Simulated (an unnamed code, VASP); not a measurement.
## Ga2N in VASP and in the unnamed code

```
CELL_PARAMETERS angstrom
0.00000 3.71383 3.71383
3.71383 0.00000 3.71383
3.71383 3.71383 0.00000
ATOMIC_POSITIONS crystal
Ga 0.12500 0.12500 0.12500
Ga 0.62500 0.12500 0.12500
Ga 0.12500 0.12500 0.62500
Ga 0.12500 0.62500 0.12500
N 0.50000 0.50000 0.50000
N 0.75000 0.75000 0.75000
```

Change from the starting cell: species swapped into the LaIr2 type (Fd-3m, No. 227).

Alike in both runs: functional PBE; k mesh 4 × 4 × 4; occupations gaussian, width 0.1 eV; collinear spin.

The unnamed code relaxed the structure, and its values are those at the end. VASP's run is a single point on that final structure, the one shown.

```csv
,VASP,unnamed code
version,VASP 6.6.1,unnamed code
potentials or method,"VASP PAW PBE potentials, release 64 (Ga_d, N)","scalar-relativistic, plane waves, PAW"
plane-wave cutoff (eV),520,420
valence electrons in the cell,62,62
```

VASP gave:

- gap on the k mesh at the Fermi level (eV): none
- pressure (GPa): 0.4
- net moment per atom (μB): 0.45
- size of the moment on the site where the two differ most (μB): 1.09

Problem. What did the unnamed code give for the same quantities?

Solution. gap on the k mesh at the Fermi level (eV): none; pressure (GPa): 0.4; net moment per atom (μB): 0.45; size of the moment on the site where the two differ most (μB): 1.52.

Site moments also hang on the region over which each program counts them. A gap of «none» marks a metal or a gap that the smearing closes.

The k mesh is coarse, so the values compare programs but aren't converged.

Run times:

- unnamed code: 25 s of wall time on 1 thread of an Arm Neoverse V1, started by `dft run input.yaml --threads 1 --pin off --max-ram 2560MiB --backend cpu --events-out ev --progress --plain --runs-dir out`.

Each run was timed once on a host shared with other jobs, which can slow it. The unnamed code's time covers its whole relaxation, of 5 steps. The unnamed code was a development build. These times show the scale of the cost.
